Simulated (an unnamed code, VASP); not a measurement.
## SnS2: VASP beside the unnamed code

The input INCAR:

```
SYSTEM = SnS2
PREC = Accurate
ENCUT = 400
EDIFF = 1E-6
ISMEAR = 0
SIGMA = 0.02
LREAL = .False.
LASPH = .True.
NELM = 120
ALGO = Normal
ISIF = 2
LWAVE = .False.
LCHARG = .False.
LDIPOL = .True.
IDIPOL = 3
DIPOL = 0.5 0.5 0.500
GGA = PE
IVDW = 12
NBANDS = 20
GGA_COMPAT = .False.
NELMDL = -8
```

KPOINTS

```
Automatic mesh
0
Gamma
  9 9 1
  0 0 0
```

Contents of POSCAR:

```
SnS2
1.0
    3.4450000000      0.0000000000      0.0000000000
   -1.7225000000      2.9834575160      0.0000000000
    0.0000000000      0.0000000000     31.9155374534
S Sn
2 1
Direct
    0.0000000000      0.0000000000      0.4498820350
    0.6666666667      0.3333333333      0.5501466790
    0.3333333333      0.6666666667      0.5000147314
```

Input for the unnamed code:

```yaml
crystal:
  lattice:
    - [3.445, 0.0, 0.0]
    - [-1.7225, 2.983457516, 0.0]
    - [0.0, 0.0, 31.9155374534]
  atoms:
    - { symbol: S, position: [0.0, 0.0, 0.449882035] }
    - { symbol: Sn, position: [0.3333333333, 0.6666666667, 0.5000147314] }
    - { symbol: S, position: [0.6666666667, 0.3333333333, 0.550146679] }
  periodic: [true, true, false]
basis:
  ecutwfc: 420
kpoints:
  mp_grid: { grid: [9, 9, 1] }
hamiltonian:
  xc: pbe
  dispersion: d3bj
scf:
  occupations: { method: gaussian, width: 0.02 }
output:
  forces: true
  stress: true
  eigenvalues: true
```

Alike in both runs: task single point; functional PBE; dispersion D3(BJ); k mesh 9 × 9 × 1; occupations gaussian, width 0.02 eV; no spin polarisation.

```csv
,VASP,unnamed code
version,VASP 6.6.1,unnamed code
potentials or method,"VASP PAW PBE potentials, release 64 (S, Sn_d), cutoff 400 eV","scalar-relativistic, plane waves, PAW"
valence electrons in the cell,26,26
```

The unnamed code gave:

```
gap on the k mesh at the Fermi level (eV) : 1.20
least direct gap on the mesh (eV)         : 1.72
rms of the force components (eV/Å)        : 0.248
```

Q: What did VASP give for the same quantities?

A: gap on the k mesh at the Fermi level (eV): 1.20; least direct gap on the mesh (eV): 1.73; rms of the force components (eV/Å): 0.252.

The unnamed code's warnings: structure snapped to symmetry.

How long it took:

|  | VASP | unnamed code |
| --- | --- | --- |
| wall time | not given | 3.9 s |
| run on | 1 core | 1 thread |
| processor | AMD EPYC 9R45 (Zen 5) | Intel Xeon Platinum 8488C (Sapphire Rapids) |
| launch command | `mpirun -np 1 vasp_std > vasp.out` | `dft run input.yaml --threads 1 --pin off --max-ram 3072MiB --backend cpu --events-out ev --progress --plain --runs-dir out` |

Each time is that of a single run on a shared host, so it is rough. A time includes anything else that the run computed. The unnamed code was a development build. These times show the scale of the cost.
